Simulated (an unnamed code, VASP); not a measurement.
# One calculation of ScCu, two programs

The input INCAR:

```
ALGO = Normal
EDIFF = 1E-7
ENCUT = 520
ISIF = 2
ISMEAR = -1
LASPH = True
LCHARG = False
LREAL = False
LWAVE = False
NBANDS = 18
NELM = 100
PREC = Accurate
SIGMA = 0.05
```

KPOINTS

```
k-points
0
Gamma
  11 11 11
```

POSCAR

```
ScCu
1.0
    3.3211200000      0.0000000000      0.0000000000
    0.0000000000      3.3211200000      0.0000000000
    0.0000000000      0.0000000000      3.2560000000
Sc Cu
1 1
Direct
    0.5000000000      0.5000000000      0.5000000000
    0.0000000000      0.0000000000      0.0000000000
```

Input for the unnamed code:

```yaml
crystal:
  lattice:
    - [3.32112, 0.0, 0.0]
    - [0.0, 3.32112, 0.0]
    - [0.0, 0.0, 3.256]
  atoms:
    - { symbol: Sc, position: [0.5, 0.5, 0.5] }
    - { symbol: Cu, position: [0.0, 0.0, 0.0] }
kpoints:
  mp_grid: { grid: [11, 11, 11] }
  band_path:
    path:
      - [0.0, 0.0, 0.0]
      - [0.0, 0.5, 0.0]
      - [0.5, 0.5, 0.0]
      - [0.0, 0.0, 0.0]
      - [0.0, 0.0, 0.5]
      - [0.0, 0.5, 0.5]
      - [0.5, 0.5, 0.5]
      - [0.0, 0.0, 0.5]
      - [0.0, 0.5, 0.0]
    npoints: 5
scf:
  occupations: { method: fermi_dirac, width: 0.05 }
hamiltonian:
  xc: lda
  pseudopotentials: { kind: all_electron, lapw: { basis_error: 0.0005 } }
output:
  forces: true
  stress: true
  eigenvalues: true
```

Change from the starting cell: equal xx and yy strain of +2 %.

Alike in both runs: task single point; functional LDA; k mesh 11 × 11 × 11; occupations fermi-dirac, width 0.05 eV; no spin polarisation.

|  | VASP | unnamed code |
| --- | --- | --- |
| version | VASP 6.6.1 | unnamed code |
| potentials or method | VASP PAW LDA potentials, release 64 (Sc_sv, Cu), cutoff 520 eV | all-electron LAPW, scalar-relativistic |

|  | VASP | unnamed code | unnamed code less VASP |
| --- | --- | --- | --- |
| pressure (GPa) | -9.8 | -10.3 | -0.43 |
| traceless stress, the component that is largest in VASP (GPa) | 0.51 | 0.53 | +0.016 |

LDA's correlation is that of Perdew and Zunger in VASP and of Perdew and Wang (1992) in the unnamed code. The unnamed code ran all-electron here, and VASP with PAW potentials.

How long it took:

|  | unnamed code | VASP |
| --- | --- | --- |
| wall time | 19 s | not given |
| run on | 1 thread | 1 core |
| processor | Intel Xeon Platinum 8488C (Sapphire Rapids) | virtual AMD Turin |
| launch command | `dft run input.yaml --threads 1 --pin off --max-ram 3072MiB --backend cpu --events-out ev --progress --plain --runs-dir out` | `mpirun -np 1 vasp_std > vasp.out` |

Each run was timed once on a shared host, so it is rough. A run may also have computed things that aren't shown. The unnamed code was a development build. These times show the scale of the cost.
